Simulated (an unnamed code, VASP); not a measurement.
Ca3Zr2N in VASP and in the unnamed code

```
Ca Zr N
1.0
     3.32311    0.00000    0.00000
     0.00000    3.32311    0.00000
     0.00000    0.00000   10.06116
Ca Zr N
3 2 1
Direct
  0.00000 0.00000 0.83907
  0.00000 0.00000 0.16093
  0.00000 0.00000 0.50000
  0.50000 0.50000 0.32482
  0.50000 0.50000 0.67518
  0.50000 0.50000 0.00000
```

Change from the starting cell: species swapped into the Li3Tl2Cd type (P4/mmm, No. 123).

Alike in both runs: task single point; functional PBE; k mesh 6 × 6 × 2; occupations gaussian, width 0.1 eV; no spin polarisation.

|  | VASP | unnamed code |
| --- | --- | --- |
| version | VASP 6.6.1 | unnamed code |
| potentials or method | VASP PAW PBE potentials, release 64 (Ca_sv, Zr_sv, N) | scalar-relativistic, plane waves, PAW |
| plane-wave cutoff (eV) | 520 | 420 |
| valence electrons in the cell | 59 | 59 |

|  | VASP | unnamed code | unnamed code less VASP |
| --- | --- | --- | --- |
| gap on the k mesh at the Fermi level (eV) | none | none | - |
| pressure (GPa) | 19.8 | 19.6 | -0.22 |
| traceless stress, the component that is largest in VASP (GPa) | -1.11 | -1.06 | +0.051 |
| rms of the force components (eV/Å) | 1.924 | 1.917 | -0.0062 |

Atom by atom the forces differ by 0.007 eV/Å (rms over components). A gap of «none» marks a metal or a gap that the smearing closes. With one functional, cell and mesh, what is left measures potentials, basis and numerics.

Time and hardware:

|  | VASP | unnamed code |
| --- | --- | --- |
| wall time | not given | 2.5 s |
| run on | 1 core | 1 thread |
| processor | virtual AMD Turin | AMD EPYC 9R45 (Zen 5) |
| launch command | `mpirun -np 1 vasp_std > vasp.out` | `dft run input.yaml --threads 1 --pin off --max-ram 2560MiB --backend cpu --events-out ev --progress --plain --runs-dir out` |

Each run was timed once on a shared host, so it is rough. A time includes anything else that the run computed. The unnamed code was a development build. These times show the scale of the cost.
